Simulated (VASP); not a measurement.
# Y in VASP: single point with PBE

Aim: the single point of Y with PBE.

Program: VASP 6.6.1. These are calculated values, not measurements. Logs are shortened: lines on timing, memory, paths and dates and some standing lists are left out, and cuts for length are marked.

### Step 1. The cell of the first run

The cell holds a sublattice, 1 atom: a = 4.666 Å, b = 4.666 Å, c = 4.666 Å, α = 90.00°, β = 90.00°, γ = 90.00°.

### Step 2. Single point, PBE

The input, INCAR:

```
SYSTEM = Y
  ALGO = Normal
  EDIFF = 1E-6
  ENCUT = 400
  GGA = PE
  GGA_COMPAT = .False.
  ISIF = 2
  ISMEAR = 0
  LASPH = .True.
  LCHARG = .False.
  LREAL = .False.
  LWAVE = .False.
  NBANDS = 12
  NELM = 120
  PREC = Accurate
  SIGMA = 0.1
```

The input, KPOINTS:

```
k-points
0
Gamma
  8 8 8
  0 0 0
```

The input, POSCAR:

```
Y
1.0
    4.6660000000      0.0000000000      0.0000000000
    0.0000000000      4.6660000000      0.0000000000
    0.0000000000      0.0000000000      4.6660000000
Y
1
Direct
    0.0000000000      0.0000000000      0.0000000000
```

Potentials or basis: VASP PAW PBE potentials, release 64 (Y_sv).

The run is started by

```sh
cat potpaw_PBE.64/Y_sv/POTCAR > POTCAR
mpirun -np 1 vasp_std > vasp.out
```

OUTCAR:

```text
SYSTEM = Y
   EDIFF = 1E-6
   ENCUT = 400
   GGA = PE
   ISIF = 2
   ISMEAR = 0
   LASPH = .True.
   LREAL = .False.
   NELM = 120
   PREC = Accurate

 ion  position               nearest neighbor table
   1  0.000  0.000  0.000-

  LATTYP: Found a simple cubic cell.
 ALAT       =     4.6660000000

  Lattice vectors:

 A1 = (   4.6660000000,   0.0000000000,   0.0000000000)
 A2 = (   0.0000000000,   4.6660000000,   0.0000000000)
 A3 = (   0.0000000000,   0.0000000000,   4.6660000000)

Analysis of symmetry for initial positions (statically):
=====================================================================
 Subroutine PRICEL returns:
 Original cell was already a primitive cell.

 Routine SETGRP: Setting up the symmetry group for a
 simple cubic supercell.

 Subroutine GETGRP returns: Found 48 space group operations
 (whereof 48 operations were pure point group operations)
 out of a pool of 48 trial point group operations.

The static configuration has the point symmetry O_h .

Analysis of symmetry for dynamics (positions and initial velocities):
=====================================================================
 Subroutine PRICEL returns:
 Original cell was already a primitive cell.

 Routine SETGRP: Setting up the symmetry group for a
 simple cubic supercell.

 Subroutine GETGRP returns: Found 48 space group operations
 (whereof 48 operations were pure point group operations)
 out of a pool of 48 trial point group operations.

The dynamic configuration has the point symmetry O_h .

 Subroutine INISYM returns: Found 48 space group operations
 (whereof 48 operations are pure point group operations),
 and found     1 'primitive' translations

----------------------------------------------------------------------------------------

                                     Primitive cell

  volume of cell :     101.5861

  direct lattice vectors                    reciprocal lattice vectors
     4.666000000  0.000000000  0.000000000     0.214316331  0.000000000  0.000000000
     0.000000000  4.666000000  0.000000000     0.000000000  0.214316331  0.000000000
     0.000000000  0.000000000  4.666000000     0.000000000  0.000000000  0.214316331

  length of vectors
     4.666000000  4.666000000  4.666000000     0.214316331  0.214316331  0.214316331

[... 83 lines left out ...]
   NFREE  =      0    steps in history (QN), initial steepest desc. (CG)
   ISIF   =      2    stress and relaxation
   ISYM   =      2    0-nonsym 1-usesym 2-fastsym
   POTIM  = 0.5000    time-step for ionic-motion
   TEBEG  =    0.0;   TEEND  =   0.0 temperature during run
   PSTRESS=    0.0 pullay stress
   NELECT =      11.0000    total number of electrons
   NUPDOWN=      -1.0000    fix difference up-down
   EMIN   =  10.00;   EMAX   =-10.00  energy-range for DOS
   EFERMI =   0.00;   METHOD = LEGACY
   ISMEAR =     0;   SIGMA  =   0.10  broadening in eV -4-tet -1-fermi 0-gaus
   EFERMI_NEDOS =   21; number of points for ismear=-14 and -15
   IALGO  =     38    algorithm
   IMIX   =      4    mixing-type and parameters
     AMIX     =   0.40;   BMIX     =  1.00
     AMIX_MAG =   1.60;   BMIX_MAG =  1.00
  volume/ion in A,a.u.               =     101.59       685.54
  Fermi-wavevector in a.u.,A,eV,Ry     =   0.780299  1.474551  8.284130  0.608866
  Thomas-Fermi vector in A             =   1.883581
   LORBIT       =      0    0 simple, 1 ext, 2 COOP (PROOUT), +10 PAW based schemes
   GGA     = PE    functional components
   LHFCALC =     F    Hartree Fock is set to
   AEXX    =    0.0000 exact exchange contribution
   IVDW    =     0    specifies the selected vdW correction
   LEPSILON=     F    determine dielectric tensor
   LRPA    =     F    only Hartree local field effects (RPA)
 non-spin polarized calculation
 Gauss-broadening in eV      SIGMA  =   0.10
  energy-cutoff  :      400.00
  volume of cell :      101.59
 maximum number of plane-waves:      1861
   NGX = 15   NGY = 15   NGZ = 15

 number of electron      11.0000003 magnetization

 Free energy of the ion-electron system (eV)
  ---------------------------------------------------
  ext. energy  EPLUGINS =         0.00000000
  ---------------------------------------------------
  free energy    TOTEN  =        -3.57787929 eV

  energy without entropy =       -3.53352461  energy(sigma->0) =       -3.55570195

 E-fermi :  -0.7645     XC(G=0):  -5.8211

 val. band max:       -0.7668559289   @ k =   0.3750   0.2500   0.0000
 cond. band min:      -0.7522451282   @ k =   0.3750   0.0000   0.0000
 fundamental gap:      0.0146108007
 Fermi energy:        -0.7645221542

 k-point     1 :       0.0000    0.0000    0.0000
  band No.  band energies     occupation
      1     -45.8537      2.00000
      2     -25.7106      2.00000
      3     -25.7106      2.00000
      4     -25.7106      2.00000
      5      -3.4511      2.00000
      6      -0.8810      1.90058
      7      -0.8810      1.90058
      8       0.5728      0.00000
      9       0.5728      0.00000
     10       0.5728      0.00000
     11       3.8663      0.00000
     12       3.8663      0.00000
[... 331 lines left out ...]
 k-point    24 :       0.5000    0.3750    0.1250
  band No.  band energies     occupation
      1     -45.8529      2.00000
      2     -25.7227      2.00000
      3     -25.7206      2.00000
      4     -25.7107      2.00000
      5      -1.2982      2.00000
      6      -0.8873      1.91758
      7      -0.1628      0.00000
      8      -0.1146      0.00000
      9       0.2266      0.00000
     10       0.6264      0.00000
     11       0.9563      0.00000
     12       2.0075      0.00000

 [... further k-points ...]

------------------------ aborting loop because EDIFF is reached ----------------------------------------

  FORCE on cell =-STRESS in cart. coord.  units (eV):
  Direction    XX          YY          ZZ          XY          YZ          ZX
  --------------------------------------------------------------------------------------
  -------------------------------------------------------------------------------------
  Total       -2.5780520     -2.5780520     -2.5780520      0.0000000     -0.0000000     -0.0000000
  in kB      -40.6600630    -40.6600630    -40.6600630      0.0000000     -0.0000000     -0.0000000
  external PRESSURE =     -40.6600630 kB  Pullay stress =       0.0000000 kB

 VOLUME and BASIS-vectors are now :
 -----------------------------------------------------------------------------
  energy-cutoff  :      400.00
  volume of cell :      101.59
      direct lattice vectors                 reciprocal lattice vectors
     4.666000000  0.000000000  0.000000000     0.214316331  0.000000000  0.000000000
     0.000000000  4.666000000  0.000000000     0.000000000  0.214316331  0.000000000
     0.000000000  0.000000000  4.666000000     0.000000000  0.000000000  0.214316331

 POSITION                                       TOTAL-FORCE (eV/Angst)
 -----------------------------------------------------------------------------------
      0.00000      0.00000      0.00000         0.000000      0.000000      0.000000
 -----------------------------------------------------------------------------------
    total drift:                                0.000000      0.000000     -0.000000

  FREE ENERGIE OF THE ION-ELECTRON SYSTEM (eV)
  ---------------------------------------------------
  free  energy   TOTEN  =        -3.5778792918 eV

  energy  without entropy=       -3.5335246057  energy(sigma->0) =       -3.55570195
```

stdout:

```text
POSCAR found type information on POSCAR Y
 POSCAR found :  1 types and       1 ions
 scaLAPACK will be used
 LDA part: xc-table for (Slater+PW92), standard interpolation
 POSCAR, INCAR and KPOINTS ok, starting setup
 FFT: planning ... GRIDC
 FFT: planning ... GRID_SOFT
 FFT: planning ... GRID
 WAVECAR not read
 entering main loop
```

Run time: 33 s. Hardware: 1 thread of Intel Xeon 8259CL, shared host; peak memory 0.19 GiB.

Results:

| Property | Result |
| --- | --- |
| Free energy | -3.5779 eV |
| Pressure | -4.1 GPa |
